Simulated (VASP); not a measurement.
Write the native input for VASP 6.6.1 that does the following.

```yaml
Task: single point
Functional: PBE
Potentials_or_basis: VASP PAW PBE potentials, release 64 (Al, P)
Cutoff: 500 eV
k_mesh: 6 × 6 × 6
Occupations: gaussian, width 0.01 eV
Spin: no spin polarisation
Dipole_correction: no
Further_INCAR_settings: ALGO = Normal; EDIFF = 1e-06; NBANDS = 11
```

The structure of AlP lies in POSCAR:

```
AlP
1.0
    0.0000000000      2.7255000000      2.7255000000
    2.7255000000      0.0000000000      2.7255000000
    2.7255000000      2.7255000000      0.0000000000
Al P
1 1
Direct
   -0.0045863144      0.0045863144      0.0045863144
    0.2500000000      0.2500000000      0.2500000000
```

The input as run:

INCAR

```
SYSTEM = AlP
PREC = Accurate
ENCUT = 500
EDIFF = 1E-6
ISMEAR = 0
SIGMA = 0.01
LREAL = .FALSE.
LASPH = .TRUE.
NELM = 120
ALGO = Normal
ISIF = 2
LWAVE = .FALSE.
LCHARG = .FALSE.
GGA = PE
NBANDS = 11
GGA_COMPAT = .FALSE.
```

KPOINTS

```
regular mesh
0
G
  6 6 6
  0 0 0
```

Potentials or basis: VASP PAW PBE potentials, release 64 (Al, P).

Command:

```console
$ cat potpaw_PBE.64/Al/POTCAR potpaw_PBE.64/P/POTCAR > POTCAR
$ mpirun -np 1 vasp_std > vasp.out
```

It gave:

```
Pressure               : 2.7 GPa
Largest force          : 0.259 eV/Å
Band gap on the k mesh : 1.50 eV, indirect (least direct gap 3.28 eV)
```

Run time: 15 s on 1 thread of Intel Xeon 6975P-C, on a shared host, peak memory 0.16 GiB.
